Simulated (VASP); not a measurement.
# As in VASP: single point with PBE+D3(BJ)

Aim: the single point of As with PBE+D3(BJ).

Program: VASP 6.6.1. These are calculated values, not measurements. Logs are shortened: lines on timing, memory, paths and dates and some standing lists are left out, and cuts for length are marked.

### Step 1. The cell of the first run

The cell holds a sheet with vacuum, 2 atoms: a = 3.571 Å, b = 3.571 Å, c = 26.600 Å, α = 90.00°, β = 90.00°, γ = 120.00°.

### Step 2. Single point, PBE+D3(BJ)

Input file INCAR:

```
SYSTEM = As
  PREC = Accurate
  ENCUT = 400
  EDIFF = 1E-6
  ISMEAR = 0
  SIGMA = 0.03
  LREAL = .False.
  LASPH = .True.
  NELM = 120
  ALGO = Normal
  ISIF = 2
  LWAVE = .False.
  LCHARG = .False.
  LDIPOL = .True.
  IDIPOL = 3
  DIPOL = 0.5 0.5 0.289
  GGA = PE
  IVDW = 12
  NBANDS = 12
  GGA_COMPAT = .False.
  NELMDL = -8
```

Input file KPOINTS:

```
Automatic mesh
0
Gamma
  12 12 1
  0 0 0
```

Input file POSCAR:

```
As
1.0
    3.5708954752      0.0000000000      0.0000000000
   -1.7854477376      3.0924861957      0.0000000000
    0.0000000000      0.0000000000     26.6000000028
As
2
Direct
    0.3333333333      0.6666666667      0.2631908321
    0.6666666667      0.3333333333      0.3157565363
```

Potentials or basis: VASP PAW PBE potentials, release 64 (As).

On the command line:

```
$ cat potpaw_PBE.64/As/POTCAR > POTCAR
$ mpirun -np 1 vasp_std > vasp.out
```

OUTCAR:

```text
SYSTEM = As
   PREC = Accurate
   ENCUT = 400
   EDIFF = 1E-6
   ISMEAR = 0
   LREAL = .False.
   LASPH = .True.
   NELM = 120
   ISIF = 2
   GGA = PE
   IVDW = 12
   NELMDL = -8
 IVDW          = 12

 ion  position               nearest neighbor table
   1  0.333  0.667  0.263-   2 2.49   2 2.49   2 2.49
   2  0.667  0.333  0.316-   1 2.49   1 2.49   1 2.49

  LATTYP: Found a hexagonal cell.
 ALAT       =     3.5708954752
 C/A-ratio  =     7.4491119070

  Lattice vectors:

 A1 = (   3.5708954752,   0.0000000000,   0.0000000000)
 A2 = (  -1.7854477376,   3.0924861957,   0.0000000000)
 A3 = (   0.0000000000,   0.0000000000,  26.6000000028)

Analysis of symmetry for initial positions (statically):
=====================================================================
 Subroutine PRICEL returns:
 Original cell was already a primitive cell.

 Routine SETGRP: Setting up the symmetry group for a
 hexagonal supercell.

 Subroutine GETGRP returns: Found 12 space group operations
 (whereof  6 operations were pure point group operations)
 out of a pool of 24 trial point group operations.

The static configuration has the point symmetry C_3v.
 The point group associated with its full space group is D_3d.

Analysis of symmetry for dynamics (positions and initial velocities):
=====================================================================
 Subroutine PRICEL returns:
 Original cell was already a primitive cell.

 Routine SETGRP: Setting up the symmetry group for a
 hexagonal supercell.

 Subroutine GETGRP returns: Found 12 space group operations
 (whereof  6 operations were pure point group operations)
 out of a pool of 24 trial point group operations.

The dynamic configuration has the point symmetry C_3v.
 The point group associated with its full space group is D_3d.

 Subroutine INISYM returns: Found 12 space group operations
 (whereof  6 operations are pure point group operations),
 and found     1 'primitive' translations

----------------------------------------------------------------------------------------

                                     Primitive cell

  volume of cell :     293.7423

  direct lattice vectors                    reciprocal lattice vectors
     3.570895475  0.000000000  0.000000000     0.280041801  0.161682209  0.000000000
    -1.785447738  3.092486196  0.000000000     0.000000000  0.323364418  0.000000000
     0.000000000  0.000000000 26.600000003     0.000000000  0.000000000  0.037593985

  length of vectors
     3.570895475  3.570895475 26.600000003     0.323364418  0.323364418  0.037593985

  position of ions in fractional coordinates (direct lattice)
     0.333333333  0.666666667  0.263190832
     0.666666667  0.333333333  0.315756536

  ion indices of the primitive-cell ions
   primitive index   ion index
                 1           1
                 2           2

----------------------------------------------------------------------------------------

 KPOINTS: Automatic mesh

Automatic generation of k-mesh.
 Grid dimensions read from file:
 generate k-points for:   12   12    1

 Generating k-lattice:

  Cartesian coordinates                     Fractional coordinates (reciprocal lattice)
     0.023336817  0.013473517  0.000000000     0.083333333  0.000000000  0.000000000
     0.000000000  0.026947035  0.000000000     0.000000000  0.083333333  0.000000000
     0.000000000  0.000000000  0.037593985     0.000000000  0.000000000  1.000000000

  Length of vectors
     0.026947035  0.026947035  0.037593985

  Shift w.r.t. Gamma in fractional coordinates (k-lattice)
     0.000000000  0.000000000  0.000000000

 Subroutine IBZKPT returns following result:
 ===========================================

 Found     19 irreducible k-points:

 Following reciprocal coordinates:
            Coordinates               Weight
  0.000000  0.000000  0.000000      1.000000
  0.083333 -0.000000  0.000000      6.000000
  0.166667  0.000000  0.000000      6.000000
  0.250000 -0.000000  0.000000      6.000000
  0.333333  0.000000  0.000000      6.000000
  0.416667  0.000000  0.000000      6.000000
[... 11 lines left out ...]
  0.333333  0.250000  0.000000     12.000000
  0.333333  0.333333  0.000000      2.000000
   k-points           NKPTS =     19   k-points in BZ     NKDIM =     19   number of bands    NBANDS=     12
   number of dos      NEDOS =    301   number of ions     NIONS =      2
   total plane-waves  NPLWV = 103680
   dimension x,y,z NGX =    24 NGY =   24 NGZ =  180
   dimension x,y,z NGXF=    48 NGYF=   48 NGZF=  360
   ions per type =               2
   NGX,Y,Z   is equivalent  to a cutoff of  11.17, 11.17, 11.25 a.u.
   NGXF,Y,Z  is equivalent  to a cutoff of  22.35, 22.35, 22.50 a.u.
 SYSTEM =  As
   PREC   = accura    normal or accurate (medium, high low for compatibility)
   ISTART =      0    job   : 0-new  1-cont  2-samecut
   ICHARG =      2    charge: 1-file 2-atom 10-const
   ISPIN  =      1    spin polarized calculation?
   LNONCOLLINEAR =      F non collinear calculations
   LSORBIT =      F    spin-orbit coupling
   LASPH  =      T    aspherical Exc in radial PAW
   ENCUT  =  400.0 eV  29.40 Ry    5.42 a.u.   5.82  5.82 43.38*2*pi/ulx,y,z
   NELM   =    120;   NELMIN=  2; NELMDL= -8     # of ELM steps
   EDIFF  = 0.1E-05   stopping-criterion for ELM
   LREAL  =      F    real-space projection
   EDIFFG = 0.1E-04   stopping-criterion for IOM
   NSW    =      0    number of steps for IOM
   IBRION =     -1    ionic relax: 0-MD 1-quasi-New 2-CG
   NFREE  =      0    steps in history (QN), initial steepest desc. (CG)
   ISIF   =      2    stress and relaxation
   ISYM   =      2    0-nonsym 1-usesym 2-fastsym
   POTIM  = 0.5000    time-step for ionic-motion
   TEBEG  =    0.0;   TEEND  =   0.0 temperature during run
   PSTRESS=    0.0 pullay stress
   NELECT =      10.0000    total number of electrons
   NUPDOWN=      -1.0000    fix difference up-down
   EMIN   =  10.00;   EMAX   =-10.00  energy-range for DOS
   EFERMI =   0.00;   METHOD = LEGACY
   ISMEAR =     0;   SIGMA  =   0.03  broadening in eV -4-tet -1-fermi 0-gaus
   EFERMI_NEDOS =   21; number of points for ismear=-14 and -15
   IALGO  =     38    algorithm
   IMIX   =      4    mixing-type and parameters
     AMIX     =   0.40;   BMIX     =  1.00
     AMIX_MAG =   1.60;   BMIX_MAG =  1.00
  volume/ion in A,a.u.               =     146.87       991.14
  Fermi-wavevector in a.u.,A,eV,Ry     =   0.530582  1.002655  3.830277  0.281517
  Thomas-Fermi vector in A             =   1.553210
   LORBIT       =      0    0 simple, 1 ext, 2 COOP (PROOUT), +10 PAW based schemes
   GGA     = PE    functional components
   LHFCALC =     F    Hartree Fock is set to
   AEXX    =    0.0000 exact exchange contribution
   IVDW    =    12    specifies the selected vdW correction
   LEPSILON=     F    determine dielectric tensor
   LRPA    =     F    only Hartree local field effects (RPA)
 non-spin polarized calculation
 Gauss-broadening in eV      SIGMA  =   0.03
  energy-cutoff  :      400.00
  volume of cell :      293.74
 maximum number of plane-waves:      5380
 NGX is ok and might be reduce to    24

 dipolmoment           0.000000      0.000000     -0.000005 electrons x Angstroem

 number of electron      10.0000000 magnetization

 dipolmoment           0.000000      0.000000      0.000000 electrons x Angstroem

 Free energy of the ion-electron system (eV)
  ---------------------------------------------------
  ext. energy  EPLUGINS =         0.00000000
  ---------------------------------------------------
  free energy    TOTEN  =        -9.32823577 eV

  energy without entropy =       -9.32823577  energy(sigma->0) =       -9.32823577

 E-fermi :  -3.6550     XC(G=0):  -1.9859

 val. band max:       -3.8443032288   @ k =   0.0000   0.0000   0.0000
 cond. band min:      -2.2958161743   @ k =   0.3333   0.0000   0.0000
 fundamental gap:      1.5484870546
 Fermi energy:        -3.6550154380

 k-point     1 :       0.0000    0.0000    0.0000
  band No.  band energies     occupation
      1     -17.5281      2.00000
      2     -11.1285      2.00000
      3      -4.5395      2.00000
      4      -3.8443      2.00000
      5      -3.8443      2.00000
      6      -1.8090      0.00000
      7      -0.3275      0.00000
      8      -0.3275      0.00000
      9       0.9148      0.00000
     10       1.1717      0.00000
     11       1.6022      0.00000
     12       1.9050      0.00000

 k-point     2 :       0.0833   -0.0000    0.0000
  band No.  band energies     occupation
      1     -17.4334      2.00000
      2     -11.1095      2.00000
      3      -4.7608      2.00000
      4      -4.4907      2.00000
      5      -4.0591      2.00000
      6      -1.2059      0.00000
      7      -0.4274      0.00000
      8      -0.1105      0.00000
      9       1.0552      0.00000
     10       1.2844      0.00000
     11       1.7113      0.00000
     12       2.0177      0.00000

 k-point     3 :       0.1667    0.0000    0.0000
  band No.  band energies     occupation
      1     -17.1521      2.00000
      2     -11.1001      2.00000
      3      -6.1305      2.00000
      4      -4.5333      2.00000
      5      -4.3812      2.00000
      6      -1.5926      0.00000
      7       0.2811      0.00000
      8       0.3100      0.00000
      9       1.4009      0.00000
     10       1.6361      0.00000
     11       2.0356      0.00000
     12       2.3441      0.00000
[... 211 lines left out ...]
 k-point    18 :       0.3333    0.2500    0.0000
  band No.  band energies     occupation
      1     -14.5243      2.00000
      2     -13.2722      2.00000
      3      -8.1243      2.00000
      4      -6.4185      2.00000
      5      -5.4891      2.00000
      6      -1.7055      0.00000
      7       0.1951      0.00000
      8       0.8232      0.00000
      9       3.8921      0.00000
     10       4.4760      0.00000
     11       4.6946      0.00000
     12       5.2272      0.00000

 k-point    19 :       0.3333    0.3333    0.0000
  band No.  band energies     occupation
      1     -13.8806      2.00000
      2     -13.8806      2.00000
      3      -8.3641      2.00000
      4      -5.9327      2.00000
      5      -5.9327      2.00000
      6      -1.9603      0.00000
      7       0.6905      0.00000
      8       0.6905      0.00000
      9       4.1904      0.00000
     10       5.1260      0.00000
     11       5.1260      0.00000
     12       5.9012      0.00000

------------------------ aborting loop because EDIFF is reached ----------------------------------------

 vacuum level on the upper side and lower side of the slab       (xc-potential included)        -0.008        -0.008

 Edisp (eV)   -0.42372

 E8    (eV) :    -0.1923

  FORCE on cell =-STRESS in cart. coord.  units (eV):
  Direction    XX          YY          ZZ          XY          YZ          ZX
  --------------------------------------------------------------------------------------
  -------------------------------------------------------------------------------------
  Total       0.07151     0.07151     0.11801     0.00000     0.00000    -0.00000
  in kB       0.39005     0.39005     0.64368     0.00000     0.00000    -0.00000
  external pressure =        0.47 kB  Pullay stress =        0.00 kB

 VOLUME and BASIS-vectors are now :
 -----------------------------------------------------------------------------
  energy-cutoff  :      400.00
  volume of cell :      293.74
      direct lattice vectors                 reciprocal lattice vectors
     3.570895475  0.000000000  0.000000000     0.280041801  0.161682209  0.000000000
    -1.785447738  3.092486196  0.000000000     0.000000000  0.323364418  0.000000000
     0.000000000  0.000000000 26.600000003     0.000000000  0.000000000  0.037593985

 POSITION                                       TOTAL-FORCE (eV/Angst)
 -----------------------------------------------------------------------------------
     -0.00000      2.06166      7.00088         0.000000      0.000000     -0.089798
      1.78545      1.03083      8.39912        -0.000000     -0.000000      0.089798
 -----------------------------------------------------------------------------------
    total drift:                                0.000000     -0.000000      0.000002

  FREE ENERGIE OF THE ION-ELECTRON SYSTEM (eV)
  ---------------------------------------------------
  free  energy   TOTEN  =        -9.7519606665 eV

  energy  without entropy=       -9.7519606665  energy(sigma->0) =       -9.75196067

 vacuum level on the upper side and lower side of the slab         1.430         1.429
```

Wall time 59 s (1 thread of Intel Xeon 8481C, shared host); peak memory 0.31 GiB.

Results:

```yaml
Free_energy: -9.7520 eV
Largest_force: 0.090 eV/Å
Band_gap_on_the_k_mesh: 1.55 eV (least direct gap 2.04 eV)
Dispersion_energy_per_atom: -0.212 eV
```

Forces in eV/Å, atoms in the order of the input:
```
As   0.000  0.000 -0.090
As   0.000  0.000  0.090
```
